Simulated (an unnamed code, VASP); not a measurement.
# Two plane-wave programs on CoBrO

INCAR

```
SYSTEM = CoBrO
PREC     = Accurate       ! precision mode
ENCUT    = 700            ! plane-wave cutoff, eV
EDIFF    = 1E-6           ! SCF threshold, eV
ISMEAR   = -1             ! smearing method
SIGMA    = 0.1            ! smearing width, eV
LREAL    = .False.        ! projectors in reciprocal space
LASPH    = .True.         ! aspherical terms in the spheres
NELM     = 120            ! most SCF steps
ALGO     = Normal         ! electronic algorithm
ISIF     = 2              ! what is computed and relaxed
LWAVE    = .False.        ! write WAVECAR
LCHARG   = .True.         ! write CHGCAR
GGA      = PS             ! functional
LELF     = .True.         ! ELF
LVHAR    = .True.       
NBANDS   = 39             ! bands
GGA_COMPAT= .False.
```

The input KPOINTS:

```
regular mesh
0
Gamma
  5 5 2
  0 0 0
```

POSCAR

```
CoBrO
1.0
    3.6876610800      0.0000000000      0.0000000000
    0.0000000000      3.3955302700      0.0000000000
    0.0000000000      0.0000000000      8.3052698700
Co O Br
2 2 2
Direct
    0.2500000000      0.7500000000      0.1108000000
    0.7500000000      0.2500000000      0.8892000000
    0.2500000000      0.2500000000      0.9450000000
    0.7500000000      0.7500000000      0.0550000000
    0.2500000000      0.2500000000      0.3280000000
    0.7500000000      0.7500000000      0.6720000000
```

Input for the unnamed code:

```yaml
crystal:
  lattice:
    - [3.68766108, 0.0, 0.0]
    - [0.0, 3.39553027, 0.0]
    - [0.0, 0.0, 8.30526987]
  atoms:
    - { symbol: Co, position: [0.25, 0.75, 0.1108] }
    - { symbol: Co, position: [0.75, 0.25, 0.8892] }
    - { symbol: O, position: [0.25, 0.25, 0.945] }
    - { symbol: O, position: [0.75, 0.75, 0.055] }
    - { symbol: Br, position: [0.25, 0.25, 0.328] }
    - { symbol: Br, position: [0.75, 0.75, 0.672] }
  symmetry: { tolerance: 0.0003 }
kpoints:
  mp_grid: { grid: [5, 5, 2], shift: [0, 0, 0] }
magnetization:
  spin_polarized: false
scf:
  occupations: { method: fermi_dirac }
hamiltonian:
  pseudopotentials: { kind: paw }
  xc: pbesol
basis:
  ecutwfc: 420
output:
  forces: true
  stress: true
  eigenvalues: true
```

Alike in both runs: task single point; functional PBEsol; k mesh 5 × 5 × 2; no spin polarisation.

|  | VASP | unnamed code |
| --- | --- | --- |
| version | VASP 6.6.1 | unnamed code |
| potentials or method | VASP PAW PBE potentials, release 64 (Co_sv, O, Br) | PAW plane waves |
| plane-wave cutoff (eV) | 700 | 420 |
| occupations | fermi-dirac, width 0.1 eV | fermi-dirac |
| valence electrons in the cell | 60 | 60 |

```csv
,VASP,unnamed code,unnamed code less VASP
gap on the k mesh at the Fermi level (eV),none,none,-
pressure (GPa),-13.5,-13.3,+0.27
"traceless stress, the component that is largest in VASP (GPa)",3.04,3.12,+0.080
rms of the force components (eV/Å),0.558,0.559,+0.0009
```

VASP's potentials were made for PBE, not for PBEsol. Atom by atom the forces differ by 0.005 eV/Å (rms over components). A gap of «none» marks a metal or a gap that the smearing closes.

The k mesh is coarse, so the values compare programs but aren't converged.

How long it took:

|  | unnamed code | VASP |
| --- | --- | --- |
| wall time | 4.5 s | not given |
| run on | 1 thread | 1 core |
| processor | Arm Neoverse V2 | Intel Xeon Platinum 8488C (Sapphire Rapids) |
| launch command | `dft run input.yaml --threads 1 --pin off --max-ram 2560MiB --backend cpu --events-out ev --progress --plain --runs-dir out` | `mpirun -np 1 vasp_std > vasp.out` |

Each time is that of a single run on a host shared with other jobs, which can slow it. A run may also have computed things that aren't shown. The unnamed code was a development build.
